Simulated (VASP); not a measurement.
A run of VASP 6.6.1 is set up as follows.

INCAR

```
SYSTEM = Pb
ALGO = Normal
EDIFF = 1E-6
ENCUT = 500
GGA = PE
GGA_COMPAT = .FALSE.
ISIF = 2
ISMEAR = -1
LASPH = .TRUE.
LCHARG = .TRUE.
LELF = .TRUE.
LREAL = .FALSE.
LVHAR = .TRUE.
LWAVE = .FALSE.
NBANDS = 13
NELM = 120
PREC = Accurate
SIGMA = 0.05
```

KPOINTS

```
k-points
0
G
  12 12 12
  0 0 0
```

The input POSCAR:

```
Pb
1.0
    3.1992108731      0.0000000000      0.0000000000
    0.0000000000      3.1992108731      0.0000000000
    0.0000000000      0.0000000000      3.1992108731
Pb
1
Direct
    0.0000000000      0.0000000000      0.0000000000
```

Potentials or basis: VASP PAW PBE potentials, release 64 (Pb_d).

The run is started by

```sh
$ cat potpaw_PBE.64/Pb_d/POTCAR > POTCAR
$ mpirun -np 1 vasp_std > vasp.out
```

Question: What does it give for the pressure?

Answer: 2.0 GPa.

Question: Predict the band gap on the k mesh.

Answer: Zero (bands 7 and 8 overlap by 6.90 eV).

Caveat: spin-orbit coupling is left out, which moves the levels of the heavy elements.

Run time: the PBE single point behind this took 26 s of wall time on one MPI rank of Intel Xeon 8481C. The host was shared with other jobs, which can slow a run.
